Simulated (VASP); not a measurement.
Input of a VASP 6.6.1 run:

INCAR

```
SYSTEM = BN
ALGO = Normal ; EDIFF = 1E-6
ENCUT = 600 ; GGA = PE
GGA_COMPAT = .FALSE. ; ISIF = 2
ISMEAR = 0 ; LASPH = .TRUE.
LCHARG = .FALSE. ; LREAL = .FALSE.
LWAVE = .FALSE. ; NBANDS = 16
NELM = 120 ; PREC = Accurate
SIGMA = 0.05
```

KPOINTS

```
k-points
0
G
  12 12 6
  0 0 0
```

Contents of POSCAR:

```
BN
1.0
    2.6967863968      0.0000000000      0.0000000000
   -1.3483931984      2.3354855282      0.0000000000
    0.0000000000      0.0000000000      3.7907291883
B N
2 2
Direct
    0.6666666667      0.3333333333      0.9998058548
    0.3333333333      0.6666666667      0.4998058548
    0.6666666667      0.3333333333      0.6251941452
    0.3333333333      0.6666666667      0.1251941452
```

Potentials or basis: VASP PAW PBE potentials, release 64 (B, N).

Run with:

```console
$ cat potpaw_PBE.64/B/POTCAR potpaw_PBE.64/N/POTCAR > POTCAR
$ mpirun -np 1 vasp_std > vasp.out
```

Question: Estimate the largest force.

Answer: 1.614 eV/Å.

Question: Predict the pressure.

Answer: 14.9 GPa.

Question: What does it give for the band gap on the k mesh?

Answer: 4.90 eV (least direct gap 6.23 eV).

Forces in eV/Å, atoms in the order of the input:
```
B    0.000  0.000  1.614
B    0.000  0.000  1.614
N    0.000  0.000 -1.614
N    0.000  0.000 -1.614
```

Caveat: the stress differs along the axes, from -42 to 128 GPa; forces of over 1 eV/Å act on the atoms, so gaps and moduli don't describe the material at rest. A k mesh can miss the band edges.

The PBE single point behind this (4 atoms in its input) needed 30 s on one MPI rank of Intel Xeon 8481C. The host was shared, so the time is rough.
